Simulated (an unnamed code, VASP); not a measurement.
## KEuCu3: VASP beside the unnamed code

```
K Eu Cu
1.0
     5.29898    0.00000    0.00000
     0.00000    5.29898    0.00000
     0.00000    0.00000    5.29898
K Eu Cu
1 1 3
Cartesian
  2.6495 2.6495 2.6495
  0.0000 0.0000 0.0000
  0.0000 2.6495 2.6495
  2.6495 2.6495 0.0000
  2.6495 0.0000 2.6495
```

Change from the starting cell: species swapped into the CsHgCl3 type (Pm-3m, No. 221).

Alike in both runs: functional PBE; k mesh 4 × 4 × 4; occupations gaussian, width 0.1 eV; collinear spin.

The unnamed code relaxed the structure, and its values are those at the end. VASP's run is a single point on that final structure, the one shown.

|  | VASP | unnamed code |
| --- | --- | --- |
| version | VASP 6.6.1 | unnamed code |
| potentials or method | VASP PAW PBE potentials, release 64 (K_sv, Eu, Cu) | scalar-relativistic, plane waves, PAW |
| plane-wave cutoff (eV) | 520 | 420 |
| valence electrons in the cell | 59 | 83 |

The unnamed code gave:

```
gap on the k mesh at the Fermi level (eV)                     : none
pressure (GPa)                                                : 0.0
net moment per atom (μB)                                      : 1.39
size of the moment on the site where the two differ most (μB) : 6.91
```

Q: What did VASP give for the same quantities?

A: gap on the k mesh at the Fermi level (eV): none; pressure (GPa): 0.0; net moment per atom (μB): 1.38; size of the moment on the site where the two differ most (μB): 6.62.

Site moments also hang on the region over which each program counts them. A gap of «none» marks a metal or a gap that the smearing closes. With one functional, cell and mesh, what is left measures potentials, basis and numerics. VASP's potentials hold 59 valence electrons a cell and the unnamed code's 83, so a difference there can come from the potentials and not from the codes.

Neither program's run includes spin-orbit coupling.

Time and hardware:

|  | VASP | unnamed code |
| --- | --- | --- |
| wall time | not given | 82 s |
| run on | 1 core | 1 thread |
| processor | AMD EPYC 9R45 (Zen 5) | Arm Neoverse V2 |
| launch command | `mpirun -np 1 vasp_std > vasp.out` | `dft run input.yaml --threads 1 --pin off --max-ram 2048MiB --backend cpu --events-out ev --progress --plain --runs-dir out` |

Each time is that of a single run on a shared host, so it is rough. The unnamed code's time covers its whole relaxation, of 8 steps. The unnamed code was a development build.
